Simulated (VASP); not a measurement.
Wanted: the native input for a VASP 6.6.1 run.

```yaml
Task: single point
Functional: PBE
Potentials_or_basis: VASP PAW PBE potentials, release 64 (Ni, Si)
Cutoff: 600 eV
k_mesh: 14 × 14 × 14
Occupations: gaussian, width 0.1 eV
Spin: no spin polarisation
Dipole_correction: no
Further_INCAR_settings: ALGO = Normal; EDIFF = 1e-06; NBANDS = 16
```

The structure of Si2Ni lies in POSCAR:

```
Si2Ni
1.0
    0.0000000000      2.7231338200      2.7231338200
    2.7231338200      0.0000000000      2.7231338200
    2.7231338200      2.7231338200      0.0000000000
Ni Si
1 2
Direct
    0.0000000000      0.0000000000      0.0000000000
    0.2500000000      0.2500000000      0.2500000000
    0.7500000000      0.7500000000      0.7500000000
```

The input as run:

INCAR

```
SYSTEM = Si2Ni
ALGO = Normal ; EDIFF = 1E-6
ENCUT = 600 ; GGA = PE
GGA_COMPAT = .FALSE. ; ISIF = 2
ISMEAR = 0 ; LASPH = .TRUE.
LCHARG = .FALSE. ; LREAL = .FALSE.
LWAVE = .FALSE. ; NBANDS = 16
NELM = 120 ; PREC = Accurate
SIGMA = 0.1
```

KPOINTS

```
k-points
0
G
  14 14 14
  0 0 0
```

Potentials or basis: VASP PAW PBE potentials, release 64 (Ni, Si).

Run with:

```bash
$ cat potpaw_PBE.64/Ni/POTCAR potpaw_PBE.64/Si/POTCAR > POTCAR
$ mpirun -np 1 vasp_std > vasp.out
```

It gave:

- Pressure: -0.1 GPa
- Band gap on the k mesh: zero (bands 9 and 10 overlap by 2.14 eV)

Wall time 54 s on 1 thread of Intel Xeon 8481C, on a shared host, peak memory 0.23 GiB.
